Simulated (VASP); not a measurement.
# Mn3IrN in VASP: single point with r2SCAN

Aim: the single point of Mn3IrN with r2SCAN.

Program: VASP 6.6.1. These are calculated values, not measurements. Logs are shortened: lines on timing, memory, paths and dates and some standing lists are left out, and cuts for length are marked.

**1. The cell of the first run**

The cell holds a disordered packing, 10 atoms: a = 4.939 Å, b = 5.643 Å, c = 5.218 Å, α = 100.68°, β = 70.57°, γ = 97.55°.

**2. Single point, r2SCAN**

Input file POSCAR:

```
Mn3IrN
1.0
    4.8294950000     -0.0669540000      1.0313240000
   -0.4801110000      5.5425440000     -0.9429900000
    0.6691610000     -0.0464240000      5.1746170000
Ir Mn N
2 6 2
Direct
    0.5461600000      0.6643160000      0.2913660000
    0.9140600000      0.0140080000      0.1444230000
    0.9327570000      0.4246220000      0.4327650000
    0.6528410000      0.7482780000      0.7916890000
    0.3091530000      0.3907480000      0.9624980000
    0.1588450000      0.6996800000      0.7549000000
    0.4075710000      0.0647460000      0.1854970000
    0.8163960000      0.3418010000      0.9195930000
    0.9852650000      0.9150760000      0.4899530000
    0.1632140000      0.7185220000      0.2136580000
```

Input file INCAR.step1:

```
SYSTEM = Mn3IrN
PREC = Accurate
ENCUT = 520
ISMEAR = -5
SIGMA = 0.0593
LREAL = .False.
LASPH = .True.
NELM = 100
LMAXMIX = 4
GGA = PE
ALGO = Normal
EDIFF = 1E-4
LWAVE = .True.
LCHARG = .False.
```

Input file INCAR.step2:

```
SYSTEM = Mn3IrN
PREC = Accurate
ENCUT = 520
EDIFF = 1E-7
ISMEAR = 1
SIGMA = 0.0593
LREAL = .False.
LASPH = .True.
NELM = 100
ALGO = Normal
ISIF = 2
LWAVE = .False.
LCHARG = .False.
LMAXMIX = 4
METAGGA = R2SCAN
LMIXTAU = .True.
LORBIT = 10
ISTART = 1
```

Input file KPOINTS:

```
Automatic mesh
0
Gamma
  4 3 4
  0 0.5 0.5
```

Potentials or basis: VASP PAW PBE potentials, release 64 (Ir, Mn_pv, N).

The run is started by

```
$ cat potpaw_PBE.64/Ir/POTCAR potpaw_PBE.64/Mn_pv/POTCAR potpaw_PBE.64/N/POTCAR > POTCAR
$ cp INCAR.step1 INCAR
$ mpirun -np 1 vasp_std > vasp.out
$ cp INCAR.step2 INCAR
$ mpirun -np 1 vasp_std > vasp.out
```

OUTCAR:

```text
SYSTEM = Mn3IrN
   PREC = Accurate
   ENCUT = 520
   EDIFF = 1E-7
   ISMEAR = 1
   LREAL = .False.
   LASPH = .True.
   NELM = 100
   ISIF = 2
   METAGGA = R2SCAN
   LORBIT = 10
   ISTART = 1

 ion  position               nearest neighbor table
   1  0.546  0.664  0.291-  10 2.13   6 2.53   8 2.54   2 2.54   5 2.56   4 2.60   7 2.65   4 2.78
                             3 2.83   3 3.06
   2  0.914  0.014  0.144-   9 2.13  10 2.34   7 2.49   7 2.49   6 2.52   3 2.53   8 2.54   1 2.54
                             4 2.71   5 2.77
   3  0.933  0.425  0.433-  10 2.17   6 2.51   2 2.53   5 2.53   8 2.53   4 2.54   1 2.83   8 2.86
                             1 3.06   7 3.09
   4  0.653  0.748  0.792-   9 2.12   6 2.49   6 2.49   3 2.54   7 2.54   5 2.55   1 2.60   2 2.71
                             1 2.78   8 2.79
   5  0.309  0.391  0.962-  10 2.12   8 2.49   8 2.49   6 2.52   7 2.53   3 2.53   4 2.55   1 2.56
                             2 2.77
   6  0.159  0.700  0.755-  10 2.38   9 2.41   4 2.49   4 2.49   3 2.51   2 2.52   5 2.52   1 2.53
                             8 2.54
   7  0.408  0.065  0.185-  10 2.16   9 2.33   2 2.49   2 2.49   5 2.53   4 2.54   8 2.56   1 2.65
                             3 3.09
   8  0.816  0.342  0.920-   5 2.49   5 2.49   3 2.53   2 2.54   6 2.54   1 2.54   7 2.56   4 2.79
                             3 2.86
   9  0.985  0.915  0.490-  10 1.70   4 2.12   2 2.13   7 2.33   6 2.41
  10  0.163  0.719  0.214-   9 1.70   5 2.12   1 2.13   7 2.16   3 2.17   2 2.34   6 2.38

  LATTYP: Found a triclinic cell.
 ALAT       =     4.9388393359
 B/A-ratio  =     2.2735300397
 C/A-ratio  =     2.6420437679
 COS(alpha) =     0.0062680462
 COS(beta)  =     0.5876765562
 COS(gamma) =     0.7911653094

  Lattice vectors:

 A1 = (  -4.8294950000,   0.0669540000,  -1.0313240000)
 A2 = (  -9.4699400000,   5.6300280000,   2.1689790000)
 A3 = (  -5.6877060000,  -5.3827420000, -10.4375680000)

Analysis of symmetry for initial positions (statically):
=====================================================================
 Subroutine PRICEL returns:
 Original cell was already a primitive cell.

 Routine SETGRP: Setting up the symmetry group for a
 triclinic supercell.

 Subroutine GETGRP returns: Found  1 space group operations
 (whereof  1 operations were pure point group operations)
 out of a pool of  2 trial point group operations.

The static configuration has the point symmetry C_1 .

Analysis of symmetry for dynamics (positions and initial velocities):
=====================================================================
 Subroutine PRICEL returns:
 Original cell was already a primitive cell.

 Routine SETGRP: Setting up the symmetry group for a
 triclinic supercell.

 Subroutine GETGRP returns: Found  1 space group operations
 (whereof  1 operations were pure point group operations)
 out of a pool of  2 trial point group operations.

The dynamic configuration has the point symmetry C_1 .

 Subroutine INISYM returns: Found  1 space group operations
 (whereof  1 operations are pure point group operations),
 and found     1 'primitive' translations

----------------------------------------------------------------------------------------

                                     Primitive cell

  volume of cell :     134.3750

  direct lattice vectors                    reciprocal lattice vectors
     4.829495000 -0.066954000  1.031324000     0.213110843  0.013792586 -0.027434911
    -0.480111000  5.542544000 -0.942990000     0.002222014  0.180842188  0.001335081
     0.669161000 -0.046424000  5.174617000    -0.042069005  0.030206632  0.198962213

  length of vectors
     4.938839336  5.642652807  5.217910763     0.215311730  0.180860766  0.205592325

  position of ions in fractional coordinates (direct lattice)
     0.546160000  0.664316000  0.291366000
     0.914060000  0.014008000  0.144423000
     0.932757000  0.424622000  0.432765000
     0.652841000  0.748278000  0.791689000
     0.309153000  0.390748000  0.962498000
     0.158845000  0.699680000  0.754900000
     0.407571000  0.064746000  0.185497000
     0.816396000  0.341801000  0.919593000
     0.985265000  0.915076000  0.489953000
     0.163214000  0.718522000  0.213658000
[... 33 lines left out ...]
     0.000000000  0.500000000  0.500000000

 Subroutine IBZKPT returns following result:
 ===========================================

 Found     24 irreducible k-points:

 Following reciprocal coordinates:
            Coordinates               Weight
 -0.000000  0.166667  0.125000      2.000000
  0.250000  0.166667  0.125000      2.000000
  0.500000  0.166667  0.125000      2.000000
 -0.250000  0.166667  0.125000      2.000000
  0.000000  0.500000  0.125000      2.000000
  0.250000  0.500000  0.125000      2.000000
[... 16 lines left out ...]
  0.500000 -0.166667  0.375000      2.000000
 -0.250000 -0.166667  0.375000      2.000000
   k-points           NKPTS =     24   k-points in BZ     NKDIM =     24   number of bands    NBANDS=     63
   number of dos      NEDOS =    301   number of ions     NIONS =     10
   total plane-waves  NPLWV =  67200
   dimension x,y,z NGX =    40 NGY =   42 NGZ =   40
   dimension x,y,z NGXF=    80 NGYF=   84 NGZF=   80
   ions per type =               2   6   2
   NGX,Y,Z   is equivalent  to a cutoff of  13.46, 12.37, 12.74 a.u.
   NGXF,Y,Z  is equivalent  to a cutoff of  26.93, 24.75, 25.49 a.u.
 SYSTEM =  Mn3IrN
   PREC   = accura    normal or accurate (medium, high low for compatibility)
   ISTART =      1    job   : 0-new  1-cont  2-samecut
   ICHARG =      0    charge: 1-file 2-atom 10-const
   ISPIN  =      1    spin polarized calculation?
   LNONCOLLINEAR =      F non collinear calculations
   LSORBIT =      F    spin-orbit coupling
   LASPH  =      T    aspherical Exc in radial PAW
   ENCUT  =  520.0 eV  38.22 Ry    6.18 a.u.   9.18 10.49  9.70*2*pi/ulx,y,z
   NELM   =    100;   NELMIN=  2; NELMDL=  0     # of ELM steps
   EDIFF  = 0.1E-06   stopping-criterion for ELM
   LREAL  =      F    real-space projection
   EDIFFG = 0.1E-05   stopping-criterion for IOM
   NSW    =      0    number of steps for IOM
   IBRION =     -1    ionic relax: 0-MD 1-quasi-New 2-CG
   NFREE  =      0    steps in history (QN), initial steepest desc. (CG)
   ISIF   =      2    stress and relaxation
   ISYM   =      2    0-nonsym 1-usesym 2-fastsym
   POTIM  = 0.5000    time-step for ionic-motion
   TEBEG  =    0.0;   TEEND  =   0.0 temperature during run
   PSTRESS=    0.0 pullay stress
   NELECT =     106.0000    total number of electrons
   NUPDOWN=      -1.0000    fix difference up-down
   EMIN   =  10.00;   EMAX   =-10.00  energy-range for DOS
   EFERMI =   0.00;   METHOD = LEGACY
   ISMEAR =     1;   SIGMA  =   0.06  broadening in eV -4-tet -1-fermi 0-gaus
   EFERMI_NEDOS =   21; number of points for ismear=-14 and -15
   IALGO  =     38    algorithm
   IMIX   =      4    mixing-type and parameters
     AMIX     =   0.40;   BMIX     =  1.00
     AMIX_MAG =   1.60;   BMIX_MAG =  1.00
  volume/ion in A,a.u.               =      13.44        90.68
  Fermi-wavevector in a.u.,A,eV,Ry     =   1.512646  2.858487 31.131464  2.288098
  Thomas-Fermi vector in A             =   2.622543
   LORBIT       =     10    0 simple, 1 ext, 2 COOP (PROOUT), +10 PAW based schemes
   METAGGA = R2SCAN    functional components
   LHFCALC =     F    Hartree Fock is set to
   AEXX    =    0.0000 exact exchange contribution
   IVDW    =     0    specifies the selected vdW correction
   LEPSILON=     F    determine dielectric tensor
   LRPA    =     F    only Hartree local field effects (RPA)
 non-spin polarized calculation
 Methfessel and Paxton  Order N= 1 SIGMA  =   0.06
  energy-cutoff  :      520.00
  volume of cell :      134.37
 maximum number of plane-waves:      3632
 NGX is ok and might be reduce to    40
   NGX = 19   NGY = 21   NGZ = 19

 number of electron     106.0000015 magnetization

 Free energy of the ion-electron system (eV)
  ---------------------------------------------------
  ext. energy  EPLUGINS =         0.00000000
  ---------------------------------------------------
  free energy    TOTEN  =      -198.62037555 eV

  energy without entropy =     -198.62174932  energy(sigma->0) =     -198.62083347

 E-fermi :   7.1646     XC(G=0): -13.2686

 val. band max:        7.1542163266   @ k =   0.0000   0.5000   0.3750
 cond. band min:       7.1650747055   @ k =   0.0000  -0.1667   0.1250
 fundamental gap:      0.0108583789
 Fermi energy:         7.1645631411

 k-point     1 :      -0.0000    0.1667    0.1250
  band No.  band energies     occupation
      1     -42.9974      2.00000
      2     -42.9496      2.00000
      3     -42.9094      2.00000
      4     -42.8947      2.00000
      5     -42.8687      2.00000
      6     -42.8358      2.00000
[... 1573 lines left out ...]
     62       8.1675     -0.00000
     63       8.2413     -0.00000

------------------------ aborting loop because EDIFF is reached ----------------------------------------

  FORCE on cell =-STRESS in cart. coord.  units (eV):
  Direction    XX          YY          ZZ          XY          YZ          ZX
  --------------------------------------------------------------------------------------
  -------------------------------------------------------------------------------------
  Total      -12.1448094    -21.6619050    -22.3260586     -1.1616079      4.3227401      2.0369411
  in kB     -144.8047727   -258.2788355   -266.1976598    -13.8500628     51.5408165     24.2868197
  external PRESSURE =    -223.0937560 kB  Pullay stress =       0.0000000 kB

 VOLUME and BASIS-vectors are now :
 -----------------------------------------------------------------------------
  energy-cutoff  :      520.00
  volume of cell :      134.37
      direct lattice vectors                 reciprocal lattice vectors
     4.829495000 -0.066954000  1.031324000     0.213110843  0.013792586 -0.027434911
    -0.480111000  5.542544000 -0.942990000     0.002222014  0.180842188  0.001335081
     0.669161000 -0.046424000  5.174617000    -0.042069005  0.030206632  0.198962213

 POSITION                                       TOTAL-FORCE (eV/Angst)
 -----------------------------------------------------------------------------------
      2.51370      3.63191      1.44453        -0.874482     -1.752394      0.454037
      4.50437      0.00974      1.67682        -0.445178      0.653823     -0.486400
      4.59047      2.27094      2.80095        -0.101006      1.213696     -0.646803
      3.32340      4.06690      4.06436         1.025389      0.631849     -0.620765
      1.94952      2.10036      4.93092        -0.563231      0.672783      0.549618
      0.93637      3.83233      3.41035         0.229187     -0.530832      0.354629
      2.06140      0.32296      1.31916        -0.245561     -0.200721     -0.057871
      4.39403      1.79709      5.27820        -0.314013      0.295529     -0.374851
      4.64685      4.98314      2.68854         0.153909     -0.621422      0.573784
      0.58624      3.96159      0.59637         1.134987     -0.362311      0.254622
 -----------------------------------------------------------------------------------
    total drift:                                0.007533     -0.067942      0.020122

  FREE ENERGIE OF THE ION-ELECTRON SYSTEM (eV)
  ---------------------------------------------------
  free  energy   TOTEN  =      -198.6203755474 eV

  energy  without entropy=     -198.6217493187  energy(sigma->0) =     -198.62083347

 total charge

# of ion       s       p       d       tot
------------------------------------------
    1        0.705   0.612   6.987   8.304
    2        0.757   0.710   6.976   8.443
    3        0.337   6.249   5.063  11.649
    4        0.372   6.297   5.073  11.742
    5        0.364   6.289   5.086  11.738
    6        0.374   6.270   5.090  11.735
    7        0.347   6.264   5.084  11.695
    8        0.396   6.292   5.039  11.726
    9        1.324   2.181   0.000   3.505
   10        1.295   2.269   0.000   3.564
--------------------------------------------------
tot          6.270  43.432  44.399  94.101
```

Run time: 22 min. Hardware: 1 thread of Intel Xeon Platinum 8259CL at 2.50GHz (Skylake/Cascade Lake), shared host; peak memory 0.37 GiB.

Results:

| Property | Result |
| --- | --- |
| Free energy | -198.6204 eV |
| Pressure | -22.3 GPa |
| Largest force | 2.010 eV/Å |
| Band gap on the k mesh | zero (bands 53 and 54 overlap by 0.16 eV) |
| Valence electrons inside the program's atomic spheres | Ir 8.30, 8.44; Mn 11.65, 11.74, 11.73, 11.70 (each value once); N 3.50, 3.56 |

Forces in eV/Å, atoms in the order of the input:
```
Ir  -0.874 -1.752  0.454
Ir  -0.445  0.654 -0.486
Mn  -0.101  1.214 -0.647
Mn   1.025  0.632 -0.621
Mn  -0.563  0.673  0.550
Mn   0.229 -0.531  0.355
Mn  -0.246 -0.201 -0.058
Mn  -0.314  0.296 -0.375
N    0.154 -0.621  0.574
N    1.135 -0.362  0.255
```

Caveat: the k points lie up to 0.38 Å⁻¹ apart; the PAW data sets were made with another functional, which shifts forces and pressure a little; spin-orbit coupling is left out, which moves the levels of the heavy elements; the run has no spin polarisation. With open d or f shells a metallic result of r2SCAN can be an artefact of self-interaction; +U or a hybrid may open a gap.
